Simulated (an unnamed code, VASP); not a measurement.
BaTiO3: VASP beside the unnamed code

INCAR

```
ALGO = Normal
EDIFF = 1E-7
ENCUT = 520
GGA = PE
ISIF = 2
ISMEAR = 0
LASPH = T
LCHARG = F
LREAL = F
LWAVE = F
NBANDS = 28
NELM = 60
PREC = Accurate
SIGMA = 0.05
```

File KPOINTS:

```
k-points
0
Gamma
  8 8 8
```

File POSCAR:

```
BaTiO3
1.0
    4.0192318613      0.0000000000      0.0000000000
    0.0000000000      4.0192318613      0.0000000000
    0.0000000000      0.0000000000      4.0192813205
Ba Ti O
1 1 3
Direct
    0.0000000000      0.0000000000      0.0000000000
    0.5124401880      0.5000000000      0.5000000000
    0.5000000000      0.5000000000      0.0000000000
    0.5000000000      0.0000000000      0.5000000000
    0.0000000000      0.5000000000      0.5000000000
```

Input for the unnamed code:

```yaml
crystal:
  lattice:
    - [4.0192318613, 0.0, 0.0]
    - [0.0, 4.0192318613, 0.0]
    - [0.0, 0.0, 4.0192813205]
  atoms:
    - { symbol: Ba, position: [0.0, 0.0, 0.0] }
    - { symbol: Ti, position: [0.512440188, 0.5, 0.5] }
    - { symbol: O, position: [0.5, 0.5, 0.0] }
    - { symbol: O, position: [0.5, 0.0, 0.5] }
    - { symbol: O, position: [0.0, 0.5, 0.5] }
basis:
  ecutwfc: 420
kpoints:
  mp_grid: { grid: [8, 8, 8] }
hamiltonian:
  xc: pbe
scf:
  occupations: { method: gaussian, width: 0.05 }
output:
  forces: true
  stress: true
  eigenvalues: true
```

Alike in both runs: task single point; functional PBE; k mesh 8 × 8 × 8; occupations gaussian, width 0.05 eV; no spin polarisation.

```csv
,VASP,unnamed code
version,VASP 6.6.1,unnamed code
potentials or method,"VASP PAW PBE potentials, release 64 (Ba_sv, Ti_sv, O)","scalar-relativistic, plane waves, PAW"
plane-wave cutoff (eV),520,420
valence electrons in the cell,40,40
```

The unnamed code gave:

| Item | Value |
| --- | --- |
| gap on the k mesh at the Fermi level (eV) | 1.79 |
| least direct gap on the mesh (eV) | 1.94 |
| pressure (GPa) | 0.1 |
| traceless stress, the component that is largest in VASP (GPa) | 0.17 |
| rms of the force components (eV/Å) | 0.087 |

Problem. Which values does VASP return?

Solution. gap on the k mesh at the Fermi level (eV): 1.72; least direct gap on the mesh (eV): 1.91; pressure (GPa): 1.8; traceless stress, the component that is largest in VASP (GPa): 0.18; rms of the force components (eV/Å): 0.083.

Atom by atom the forces differ by 0.006 eV/Å (rms over components). The unnamed code's warnings: near symmetry operations not taken.

Spin-orbit coupling is off throughout.

How long it took:

- unnamed code: 21 s of wall time on 1 thread of an AMD EPYC 7R43 (Zen 3), started by `dft run input.yaml --threads 1 --pin off --max-ram 2560MiB --backend cpu --events-out ev --progress --plain --runs-dir out`.

Each time is that of a single run on a host shared with other jobs, which can slow it. A time includes anything else that the run computed. The unnamed code was a development build.
